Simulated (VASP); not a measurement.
A run of VASP 6.6.1 is set up as follows.

INCAR

```
SYSTEM = CoO
ALGO = Normal
EDIFF = 1E-6
ENCUT = 600
GGA = PS
GGA_COMPAT = .False.
ISIF = 2
ISMEAR = 0
ISPIN = 2
LASPH = .True.
LCHARG = .False.
LDAU = .True.
LDAUJ = 0 0
LDAUL = 2 -1
LDAUPRINT = 1
LDAUTYPE = 2
LDAUU = 7 0
LMAXMIX = 4
LORBIT = 11
LREAL = .False.
LWAVE = .False.
MAGMOM = 2.9 -2.9 -0.05 0.05
NBANDS = 27
NELM = 200
PREC = Accurate
SIGMA = 0.05
```

File KPOINTS:

```
k-points
0
Gamma
  8 8 8
  0 0 0
```

POSCAR

```
CoO
1.0
    0.0000000000      3.0160008800      0.0000000000
    3.0160008800      0.0000000000      0.0000000000
    3.0160008800      3.0160008800     -4.2145007200
Co O
2 2
Direct
    0.0000000000      0.0000000000      0.0000000000
    0.0000000000      0.0000000000      0.5000000000
    0.5000000000      0.5000000000      0.5000000000
    0.5000000000      0.5000000000      0.0000000000
```

Potentials or basis: VASP PAW PBE potentials, release 64 (Co, O).

Launch:

```bash
$ cat potpaw_PBE.64/Co/POTCAR potpaw_PBE.64/O/POTCAR > POTCAR
$ mpirun -np 1 vasp_std > vasp.out
```

Q: Estimate the band gap on the k mesh.

A: 2.02 eV.

Q: Estimate the site moments.

A: Co +2.86, -2.86; O -0.07, +0.07 μB.

Q: Estimate the net moment.

A: 0.00 μB per cell.

Eigenvalues of the final occupation matrices:
| site | spin | trace | eigenvalues |
| --- | --- | --- | --- |
| site 1 d | 1 | 5.01 | 0.98 0.98 0.98 1.03 1.03 |
| site 1 d | 2 | 2.18 | 0.03 0.09 0.11 0.98 0.98 |
| site 2 d | 1 | 2.18 | 0.03 0.09 0.11 0.98 0.98 |
| site 2 d | 2 | 5.01 | 0.98 0.98 0.98 1.03 1.03 |

 The state reached can hang on the start; a lower one may exist.

Time and hardware: the PBEsol+U single point behind this (4 atoms in its input) took 3.4 min of wall time on one MPI rank of virtual AMD Turin. The host was shared, so the time is rough.
